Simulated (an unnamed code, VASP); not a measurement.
# One calculation of HfB4, two programs

INCAR

```
PREC = Accurate
ENCUT = 600
EDIFF = 1E-6
ISMEAR = 0
SIGMA = 0.1
LREAL = F
LASPH = T
NELM = 100
ALGO = Normal
ISIF = 3
LWAVE = F
LCHARG = F
GGA = PE
IVDW = 12
IBRION = 2
NSW = 90
EDIFFG = -0.04
```

The input KPOINTS:

```
Automatic mesh
0
Gamma
  6 6 2
```

Contents of POSCAR:

```
HfB4
1.0
    3.1381147500      0.0000000000      0.0000000000
   -1.5690573800      2.7176871000      0.0000000000
    0.0000000000      0.0000000000     12.5986885200
Hf B
2 8
Direct
    0.3333333300      0.6666666700      0.7500000000
    0.6666666700      0.3333333300      0.2500000000
    0.6666666700      0.3333333300      0.6214412100
    0.0000000000      0.0000000000      0.6214412100
    0.6666666700      0.3333333300      0.8785587900
    0.0000000000      0.0000000000      0.8785587900
    0.3333333300      0.6666666700      0.1214412100
    0.0000000000      0.0000000000      0.1214412100
    0.3333333300      0.6666666700      0.3785587900
    0.0000000000      0.0000000000      0.3785587900
```

Input for the unnamed code:

```yaml
crystal:
  lattice:
    - [3.13811475, 0.0, 0.0]
    - [-1.56905738, 2.7176871, 0.0]
    - [0.0, 0.0, 12.59868852]
  atoms:
    - { symbol: Hf, position: [0.33333333, 0.66666667, 0.75] }
    - { symbol: Hf, position: [0.66666667, 0.33333333, 0.25] }
    - { symbol: B, position: [0.66666667, 0.33333333, 0.62144121] }
    - { symbol: B, position: [0.0, 0.0, 0.62144121] }
    - { symbol: B, position: [0.66666667, 0.33333333, 0.87855879] }
    - { symbol: B, position: [0.0, 0.0, 0.87855879] }
    - { symbol: B, position: [0.33333333, 0.66666667, 0.12144121] }
    - { symbol: B, position: [0.0, 0.0, 0.12144121] }
    - { symbol: B, position: [0.33333333, 0.66666667, 0.37855879] }
    - { symbol: B, position: [0.0, 0.0, 0.37855879] }
basis:
  ecutwfc: 420
kpoints:
  mp_grid: { grid: [6, 6, 2] }
hamiltonian:
  xc: pbe
  dispersion: d3bj
scf:
  occupations: { method: gaussian, width: 0.1 }
  lower_state_search: "off"
output:
  forces: true
  stress: true
  eigenvalues: true
relax:
  adjacent_minimum: "off"
  f_tol: 0.04
  max_steps: 70
  cell: { stress_tol: 0.4 }
```

Alike in both runs: task relaxation of cell and atoms; functional PBE; dispersion D3(BJ); k mesh 6 × 6 × 2; occupations gaussian, width 0.1 eV; no spin polarisation.

|  | VASP | unnamed code |
| --- | --- | --- |
| version | VASP 6.6.1 | unnamed code |
| potentials or method | VASP PAW PBE potentials, release 64 (Hf_pv, B), cutoff 600 eV | scalar-relativistic, plane waves, PAW |
| valence electrons in the cell | 44 | 76 |

The unnamed code gave:

```
gap on the k mesh at the Fermi level, each at its own relaxed structure (eV) : none
relaxed volume (Å³/atom)                                                     : 9.04
relaxed cell length with the largest relative difference (Å)                 : 10.738
```

Question: Estimate VASP's values.

Answer: gap on the k mesh at the Fermi level, each at its own relaxed structure (eV): none; relaxed volume (Å³/atom): 9.03; relaxed cell length with the largest relative difference (Å): 10.726.

A gap of «none» marks a metal or a gap that the smearing closes. VASP's potentials hold 44 valence electrons a cell and the unnamed code's 76, so a difference there can come from the potentials and not from the codes.

The k mesh is coarse, so the values compare programs but aren't converged. Neither program's run includes spin-orbit coupling. Noted on VASP's run: the volume moved by over 15 %.

Time and hardware:

|  | unnamed code | VASP |
| --- | --- | --- |
| wall time | 107 s | not given |
| run on | 1 thread | 1 core |
| processor | Intel Xeon at 2.5 GHz (Skylake/Cascade Lake) | AMD EPYC 9R45 (Zen 5) |
| launch command | `dft run input.yaml --threads 1 --pin off --max-ram 2560MiB --backend cpu --events-out ev --progress --plain --runs-dir out` | `mpirun -np 1 vasp_std > vasp.out` |

Each run was timed once on a shared host, so it is rough. The unnamed code's time covers its whole relaxation, of 9 steps. The unnamed code was a development build. These times show the scale of the cost.
